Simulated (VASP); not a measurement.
# TiAl in VASP: single point with LDA

Aim: the single point of TiAl with LDA.

Everything below comes from runs of VASP 6.6.1. Logs are shortened: lines on timing, memory, paths and dates and some standing lists are left out, and cuts for length are marked.

## (1) The cell of the first run

The cell holds a slab with vacuum, 4 atoms: a = 3.018 Å, b = 3.018 Å, c = 19.527 Å, α = 90.00°, β = 90.00°, γ = 90.00°.

## (2) Single point, LDA

INCAR reads:

```
SYSTEM = TiAl
  PREC = Accurate
  ENCUT = 400
  EDIFF = 1E-6
  ISMEAR = 0
  SIGMA = 0.1
  LREAL = .FALSE.
  LASPH = .TRUE.
  NELM = 120
  ALGO = Normal
  ISIF = 2
  LWAVE = .FALSE.
  LCHARG = .FALSE.
  LDIPOL = .TRUE.
  IDIPOL = 3
  DIPOL = 0.5 0.5 0.500
  GGA = CA
  NBANDS = 23
  GGA_COMPAT = .FALSE.
  NELMDL = -8
```

KPOINTS reads:

```
Automatic mesh
0
G
  6 6 1
  0 0 0
```

POSCAR reads:

```
TiAl
1.0
    3.0180000000      0.0000000000      0.0000000000
    0.0000000000      3.0180000000      0.0000000000
    0.0000000000      0.0000000000     19.5270000000
Ti Al
2 2
Direct
    0.5000000000      0.5000000000      0.4613611922
    0.5000000000      0.5000000000      0.6159164234
    0.0000000000      0.0000000000      0.3840835766
    0.0000000000      0.0000000000      0.5386388078
```

Potentials or basis: VASP PAW LDA potentials, release 64 (Ti_sv, Al).

Run with:

```console
$ cat potpaw_LDA.64/Ti_sv/POTCAR potpaw_LDA.64/Al/POTCAR > POTCAR
$ mpirun -np 1 vasp_std > vasp.out
```

OUTCAR:

```text
SYSTEM = TiAl
   PREC = Accurate
   ENCUT = 400
   EDIFF = 1E-6
   ISMEAR = 0
   LREAL = .FALSE.
   LASPH = .TRUE.
   NELM = 120
   ISIF = 2
   GGA = CA
   NELMDL = -8

 ion  position               nearest neighbor table
   1  0.500  0.500  0.461-   4 2.61   4 2.61   4 2.61   4 2.61   3 2.61   3 2.61   3 2.61   3 2.61

   2  0.500  0.500  0.616-   4 2.61   4 2.61   4 2.61   4 2.61
   3  0.000  0.000  0.384-   1 2.61   1 2.61   1 2.61   1 2.61   4 3.02
   4  0.000  0.000  0.539-   1 2.61   1 2.61   1 2.61   1 2.61   2 2.61   2 2.61   2 2.61   2 2.61
                             3 3.02

  LATTYP: Found a simple tetragonal cell.
 ALAT       =     3.0180000000
 C/A-ratio  =     6.4701789264

  Lattice vectors:

 A1 = (   3.0180000000,   0.0000000000,   0.0000000000)
 A2 = (   0.0000000000,   3.0180000000,   0.0000000000)
 A3 = (   0.0000000000,   0.0000000000,  19.5270000000)

Analysis of symmetry for initial positions (statically):
=====================================================================
 Subroutine PRICEL returns:
 Original cell was already a primitive cell.

 Routine SETGRP: Setting up the symmetry group for a
 simple tetragonal supercell.

 Subroutine GETGRP returns: Found  8 space group operations
 (whereof  8 operations were pure point group operations)
 out of a pool of 16 trial point group operations.

The static configuration has the point symmetry C_4v.

Analysis of symmetry for dynamics (positions and initial velocities):
=====================================================================
 Subroutine PRICEL returns:
 Original cell was already a primitive cell.

 Routine SETGRP: Setting up the symmetry group for a
 simple tetragonal supercell.

 Subroutine GETGRP returns: Found  8 space group operations
 (whereof  8 operations were pure point group operations)
 out of a pool of 16 trial point group operations.

The dynamic configuration has the point symmetry C_4v.

 Subroutine INISYM returns: Found  8 space group operations
 (whereof  8 operations are pure point group operations),
 and found     1 'primitive' translations

----------------------------------------------------------------------------------------

                                     Primitive cell

  volume of cell :     177.8582

  direct lattice vectors                    reciprocal lattice vectors
     3.018000000  0.000000000  0.000000000     0.331345262  0.000000000  0.000000000
     0.000000000  3.018000000  0.000000000     0.000000000  0.331345262  0.000000000
     0.000000000  0.000000000 19.527000000     0.000000000  0.000000000  0.051211144

  length of vectors
     3.018000000  3.018000000 19.527000000     0.331345262  0.331345262  0.051211144

  position of ions in fractional coordinates (direct lattice)
     0.500000000  0.500000000  0.461361192
     0.500000000  0.500000000  0.615916423
     0.000000000  0.000000000  0.384083577
     0.000000000  0.000000000  0.538638808

  ion indices of the primitive-cell ions
   primitive index   ion index
                 1           1
                 2           2
                 3           3
                 4           4

----------------------------------------------------------------------------------------

 KPOINTS: Automatic mesh

Automatic generation of k-mesh.
 Grid dimensions read from file:
 generate k-points for:    6    6    1

 Generating k-lattice:

  Cartesian coordinates                     Fractional coordinates (reciprocal lattice)
     0.055224210  0.000000000  0.000000000     0.166666667  0.000000000  0.000000000
     0.000000000  0.055224210  0.000000000     0.000000000  0.166666667  0.000000000
     0.000000000  0.000000000  0.051211144     0.000000000  0.000000000  1.000000000

  Length of vectors
     0.055224210  0.055224210  0.051211144

  Shift w.r.t. Gamma in fractional coordinates (k-lattice)
     0.000000000  0.000000000  0.000000000

 Subroutine IBZKPT returns following result:
 ===========================================

 Found     10 irreducible k-points:

 Following reciprocal coordinates:
            Coordinates               Weight
  0.000000  0.000000  0.000000      1.000000
  0.166667  0.000000  0.000000      4.000000
  0.333333  0.000000  0.000000      4.000000
  0.500000  0.000000  0.000000      2.000000
  0.166667  0.166667  0.000000      4.000000
  0.333333  0.166667  0.000000      8.000000
  0.500000  0.166667  0.000000      4.000000
  0.333333  0.333333  0.000000      4.000000
  0.500000  0.333333  0.000000      4.000000
  0.500000  0.500000  0.000000      1.000000
   k-points           NKPTS =     10   k-points in BZ     NKDIM =     10   number of bands    NBANDS=     23
   number of dos      NEDOS =    301   number of ions     NIONS =      4
   total plane-waves  NPLWV =  51200
   dimension x,y,z NGX =    20 NGY =   20 NGZ =  128
   dimension x,y,z NGXF=    40 NGYF=   40 NGZF=  256
   ions per type =               2   2
   NGX,Y,Z   is equivalent  to a cutoff of  11.02, 11.02, 10.90 a.u.
   NGXF,Y,Z  is equivalent  to a cutoff of  22.03, 22.03, 21.79 a.u.
 SYSTEM =  TiAl
   PREC   = accura    normal or accurate (medium, high low for compatibility)
   ISTART =      0    job   : 0-new  1-cont  2-samecut
   ICHARG =      2    charge: 1-file 2-atom 10-const
   ISPIN  =      1    spin polarized calculation?
   LNONCOLLINEAR =      F non collinear calculations
   LSORBIT =      F    spin-orbit coupling
   LASPH  =      T    aspherical Exc in radial PAW
   ENCUT  =  400.0 eV  29.40 Ry    5.42 a.u.   4.92  4.92 31.84*2*pi/ulx,y,z
   NELM   =    120;   NELMIN=  2; NELMDL= -8     # of ELM steps
   EDIFF  = 0.1E-05   stopping-criterion for ELM
   LREAL  =      F    real-space projection
   EDIFFG = 0.1E-04   stopping-criterion for IOM
   NSW    =      0    number of steps for IOM
   IBRION =     -1    ionic relax: 0-MD 1-quasi-New 2-CG
   NFREE  =      0    steps in history (QN), initial steepest desc. (CG)
   ISIF   =      2    stress and relaxation
   ISYM   =      2    0-nonsym 1-usesym 2-fastsym
   POTIM  = 0.5000    time-step for ionic-motion
   TEBEG  =    0.0;   TEEND  =   0.0 temperature during run
   PSTRESS=    0.0 pullay stress
   NELECT =      30.0000    total number of electrons
   NUPDOWN=      -1.0000    fix difference up-down
   EMIN   =  10.00;   EMAX   =-10.00  energy-range for DOS
   EFERMI =   0.00;   METHOD = LEGACY
   ISMEAR =     0;   SIGMA  =   0.10  broadening in eV -4-tet -1-fermi 0-gaus
   EFERMI_NEDOS =   21; number of points for ismear=-14 and -15
   IALGO  =     38    algorithm
   IMIX   =      4    mixing-type and parameters
     AMIX     =   0.40;   BMIX     =  1.00
     AMIX_MAG =   1.60;   BMIX_MAG =  1.00
  volume/ion in A,a.u.               =      44.46       300.06
  Fermi-wavevector in a.u.,A,eV,Ry     =   0.904532  1.709318 11.131988  0.818178
  Thomas-Fermi vector in A             =   2.027990
   LORBIT       =      0    0 simple, 1 ext, 2 COOP (PROOUT), +10 PAW based schemes
   GGA     = CA    functional components
   LHFCALC =     F    Hartree Fock is set to
   AEXX    =    0.0000 exact exchange contribution
   IVDW    =     0    specifies the selected vdW correction
   LEPSILON=     F    determine dielectric tensor
   LRPA    =     F    only Hartree local field effects (RPA)
 non-spin polarized calculation
 Gauss-broadening in eV      SIGMA  =   0.10
  energy-cutoff  :      400.00
  volume of cell :      177.86
 maximum number of plane-waves:      3268
 NGX is ok and might be reduce to    20

 dipolmoment           0.000000      0.000000     -0.006530 electrons x Angstroem

 number of electron      29.9999972 magnetization

 dipolmoment           0.000000      0.000000      0.044602 electrons x Angstroem

 Free energy of the ion-electron system (eV)
  ---------------------------------------------------
  ext. energy  EPLUGINS =         0.00000000
  ---------------------------------------------------
  free energy    TOTEN  =       -24.18160727 eV

  energy without entropy =      -24.13926970  energy(sigma->0) =      -24.16043849

 E-fermi :   0.6767     XC(G=0):  -4.9735

 val. band max:        0.6626457557   @ k =   0.0000   0.0000   0.0000
 cond. band min:       0.6824897637   @ k =   0.3333   0.1667   0.0000
 fundamental gap:      0.0198440080
 Fermi energy:         0.6766724688

 k-point     1 :       0.0000    0.0000    0.0000
  band No.  band energies     occupation
      1     -55.5050      2.00000
      2     -55.1795      2.00000
      3     -32.2231      2.00000
      4     -32.0274      2.00000
      5     -32.0274      2.00000
      6     -31.9072      2.00000
[... 15 lines left out ...]
     22       3.0460      0.00000
     23       4.0490      0.00000

 k-point     2 :       0.1667    0.0000    0.0000
  band No.  band energies     occupation
      1     -55.4979      2.00000
      2     -55.1718      2.00000
      3     -32.2146      2.00000
      4     -32.0964      2.00000
      5     -32.0214      2.00000
      6     -31.8983      2.00000
[... 15 lines left out ...]
     22       2.6463      0.00000
     23       4.3915      0.00000

 k-point     3 :       0.3333    0.0000    0.0000
  band No.  band energies     occupation
      1     -55.4837      2.00000
      2     -55.1566      2.00000
      3     -32.2333      2.00000
      4     -32.1968      2.00000
      5     -32.0093      2.00000
      6     -31.9658      2.00000
[... 15 lines left out ...]
     22       2.6691      0.00000
     23       3.9704      0.00000

 k-point     4 :       0.5000    0.0000    0.0000
  band No.  band energies     occupation
      1     -55.4765      2.00000
      2     -55.1488      2.00000
      3     -32.3002      2.00000
      4     -32.1886      2.00000
      5     -32.0396      2.00000
      6     -32.0032      2.00000
[... 15 lines left out ...]
     22       2.7901      0.00000
     23       4.1541      0.00000

 k-point     5 :       0.1667    0.1667    0.0000
  band No.  band energies     occupation
      1     -55.4909      2.00000
      2     -55.1643      2.00000
      3     -32.2064      2.00000
      4     -32.0921      2.00000
      5     -32.0870      2.00000
      6     -31.8896      2.00000
[... 15 lines left out ...]
     22       2.6379      0.00000
     23       4.7540      0.00000

 k-point     6 :       0.3333    0.1667    0.0000
  band No.  band energies     occupation
      1     -55.4767      2.00000
      2     -55.1491      2.00000
      3     -32.2250      2.00000
      4     -32.1890      2.00000
      5     -32.0759      2.00000
      6     -31.9558      2.00000
[... 15 lines left out ...]
     22       3.1995      0.00000
     23       4.2107      0.00000

 k-point     7 :       0.5000    0.1667    0.0000
  band No.  band energies     occupation
      1     -55.4695      2.00000
      2     -55.1414      2.00000
      3     -32.2910      2.00000
      4     -32.1811      2.00000
      5     -32.0691      2.00000
      6     -32.0285      2.00000
[... 15 lines left out ...]
     22       3.2771      0.00000
     23       4.2527      0.00000

 k-point     8 :       0.3333    0.3333    0.0000
  band No.  band energies     occupation
      1     -55.4625      2.00000
      2     -55.1339      2.00000
      3     -32.2109      2.00000
      4     -32.2050      2.00000
      5     -32.1730      2.00000
      6     -31.9389      2.00000
[... 15 lines left out ...]
     22       4.0979      0.00000
     23       4.2173      0.00000

 k-point     9 :       0.5000    0.3333    0.0000
  band No.  band energies     occupation
      1     -55.4556      2.00000
      2     -55.1265      2.00000
      3     -32.2727      2.00000
      4     -32.1995      2.00000
      5     -32.1655      2.00000
      6     -32.0062      2.00000
[... 15 lines left out ...]
     22       3.7716      0.00000
     23       4.2561      0.00000

 k-point    10 :       0.5000    0.5000    0.0000
  band No.  band energies     occupation
      1     -55.4487      2.00000
      2     -55.1191      2.00000
      3     -32.2635      2.00000
      4     -32.2635      2.00000
      5     -32.1581      2.00000
      6     -31.9950      2.00000
[... 15 lines left out ...]
     22       4.1016      0.00000
     23       4.1188      0.00000

------------------------ aborting loop because EDIFF is reached ----------------------------------------

 vacuum level on the upper side and lower side of the slab       (xc-potential included)         0.329        -0.442

  FORCE on cell =-STRESS in cart. coord.  units (eV):
  Direction    XX          YY          ZZ          XY          YZ          ZX
  --------------------------------------------------------------------------------------
  -------------------------------------------------------------------------------------
  Total        0.4093167      0.4093167      3.0322093      0.0000000      0.0000000      0.0000000
  in kB        3.6871944      3.6871944     27.3146579      0.0000000      0.0000000      0.0000000
  external PRESSURE =      11.5630156 kB  Pullay stress =       0.0000000 kB

 VOLUME and BASIS-vectors are now :
 -----------------------------------------------------------------------------
  energy-cutoff  :      400.00
  volume of cell :      177.86
      direct lattice vectors                 reciprocal lattice vectors
     3.018000000  0.000000000  0.000000000     0.331345262  0.000000000  0.000000000
     0.000000000  3.018000000  0.000000000     0.000000000  0.331345262  0.000000000
     0.000000000  0.000000000 19.527000000     0.000000000  0.000000000  0.051211144

 POSITION                                       TOTAL-FORCE (eV/Angst)
 -----------------------------------------------------------------------------------
      1.50900      1.50900      9.00900         0.000000     -0.000000     -0.849071
      1.50900      1.50900     12.02700         0.000000      0.000000      0.631108
      0.00000      0.00000      7.50000         0.000000     -0.000000     -0.320165
      0.00000      0.00000     10.51800         0.000000     -0.000000      0.538128
 -----------------------------------------------------------------------------------
    total drift:                                0.000000     -0.000000     -0.000242

  FREE ENERGIE OF THE ION-ELECTRON SYSTEM (eV)
  ---------------------------------------------------
  free  energy   TOTEN  =       -24.1816072703 eV

  energy  without entropy=      -24.1392697003  energy(sigma->0) =      -24.16043849

 vacuum level on the upper side and lower side of the slab         4.844         4.043
```

Wall time 36 s (1 thread of Intel Xeon 8481C, shared host); peak memory 0.19 GiB.

What came out:

```yaml
Free_energy: -24.1816 eV
Largest_force: 0.849 eV/Å
Band_gap_on_the_k_mesh: zero (bands 15 and 16 overlap by 0.06 eV)
```

Forces on the atoms (eV/Å):
```
Ti   0.000  0.000 -0.849
Ti   0.000  0.000  0.631
Al   0.000  0.000 -0.320
Al   0.000  0.000  0.538
```
